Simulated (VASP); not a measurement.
Write the native input for VASP 6.6.1 that does the following.

```yaml
Task: single point
Functional: PBE-based screened hybrid with 25 % exact exchange
Potentials_or_basis: VASP PAW PBE potentials, release 64 (P)
Cutoff: 520 eV
k_mesh: 6 × 6 × 6
Occupations: fermi-dirac, width 0.05 eV
Spin: no spin polarisation
Dipole_correction: no
Grid_for_exact_exchange_PRECFOCK: Normal
Share_of_exact_exchange: 0.25
Further_INCAR_settings: ALGO = Normal; EDIFF = 1e-07; NBANDS = 12
Screening_parameter: 0.6 1/Å
```

The system is P.

```
CELL_PARAMETERS angstrom
-1.69151 2.51517 1.85894
1.69151 -2.51517 1.85894
1.69151 2.51517 -1.85894
ATOMIC_POSITIONS crystal
P 0.69669 0.94669 0.75000
P 0.30331 0.05331 0.25000
```

One way to write it, as run:

POSCAR

```
P
1.0
   -1.6915100431      2.5151650373      1.8589441358
    1.6915100431     -2.5151650373      1.8589441358
    1.6915100431      2.5151650373     -1.8589441358
P
2
Direct
    0.6966908900      0.9466908900      0.7500000000
    0.3033091100      0.0533091100      0.2500000000
```

INCAR.step1

```
SYSTEM = P
PREC = Accurate ; ENCUT = 520
EDIFF = 1E-5 ; ISMEAR = -1
SIGMA = 0.05 ; LREAL = .False.
LASPH = .True. ; NELM = 100
ALGO = Normal ; ISIF = 2
LWAVE = .True. ; LCHARG = .False.
GGA = PE ; NBANDS = 12
```

INCAR.step2

```
SYSTEM = P
PREC = Accurate ; ENCUT = 520
EDIFF = 1E-7 ; ISMEAR = -1
SIGMA = 0.05 ; LREAL = .False.
LASPH = .True. ; NELM = 100
ALGO = Normal ; ISIF = 2
LWAVE = .False. ; LCHARG = .False.
GGA = PE ; LHFCALC = .True.
AEXX = 0.25 ; HFSCREEN = 0.6
PRECFOCK = Normal ; ISTART = 1
NBANDS = 12
```

KPOINTS

```
regular mesh
0
Gamma
  6 6 6
  0 0 0
```

Potentials or basis: VASP PAW PBE potentials, release 64 (P).

The run is started by

```sh
$ cat potpaw_PBE.64/P/POTCAR > POTCAR
$ cp INCAR.step1 INCAR
$ mpirun -np 1 vasp_std > vasp.out
$ cp INCAR.step2 INCAR
$ mpirun -np 1 vasp_std > vasp.out
```

It gave:

| Item | Value |
| --- | --- |
| Pressure | 0.7 GPa |
| Largest force | 0.042 eV/Å |
| Band gap on the k mesh | zero (bands 5 and 6 overlap by 0.81 eV) |

Caveat: the k points lie up to 0.37 Å⁻¹ apart, too coarse for converged energies and pressures of a metal; the PAW data sets were made with another functional, which shifts forces and pressure a little.

It took 63 min on 1 thread of Intel Xeon 8259CL (shared host), peak memory 0.27 GiB.
